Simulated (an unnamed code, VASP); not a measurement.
Two plane-wave programs on TaN

```
Ta N
1.0
     0.00000    2.17427    2.17427
     2.17427    0.00000    2.17427
     2.17427    2.17427    0.00000
Ta N
1 1
Direct
  0.49913 0.50611 0.50087
  0.01127 0.92112 0.98873
```

Change from the starting cell: mode 4 frozen in at -0.196 Å and mode 6 at -0.147 Å (largest displacements).

Alike in both runs: task single point; functional LDA; k mesh 18 × 18 × 18; occupations gaussian, width 0.15 eV; no spin polarisation.

|  | VASP | unnamed code |
| --- | --- | --- |
| version | VASP 6.6.1 | unnamed code |
| potentials or method | VASP PAW LDA potentials, release 64 (Ta_pv, N) | scalar-relativistic, plane waves, PAW |
| plane-wave cutoff (eV) | 520 | 520 |
| valence electrons in the cell | 16 | 18 |

|  | VASP | unnamed code | unnamed code less VASP |
| --- | --- | --- | --- |
| gap on the k mesh at the Fermi level (eV) | none | none | - |
| pressure (GPa) | 15.0 | 12.7 | -2.25 |
| traceless stress, the component that is largest in VASP (GPa) | -12.98 | -12.73 | +0.255 |
| rms of the force components (eV/Å) | 1.742 | 1.703 | -0.0396 |

LDA's correlation is that of Perdew and Zunger in VASP and of Perdew and Wang (1992) in the unnamed code. Atom by atom the forces differ by 0.040 eV/Å (rms over components). A gap of «none» marks a metal or a gap that the smearing closes. VASP's potentials hold 16 valence electrons a cell and the unnamed code's 18, so a difference there can come from the potentials and not from the codes.

Neither program's run includes spin-orbit coupling.

How long it took:

|  | VASP | unnamed code |
| --- | --- | --- |
| wall time | not given | 21 s |
| run on | 1 core | 1 thread |
| processor | Intel Xeon Platinum 8259CL (Skylake/Cascade Lake) | Intel Xeon 6975P-C (Granite Rapids) |
| launch command | `mpirun -np 1 vasp_std > vasp.out` | `dft run input.yaml --threads 1 --pin off --max-ram 2048MiB --backend cpu --events-out ev --progress --plain --runs-dir out` |

Each time is that of a single run on a host shared with other jobs, which can slow it. A time includes anything else that the run computed. The unnamed code was a development build. These times show the scale of the cost.
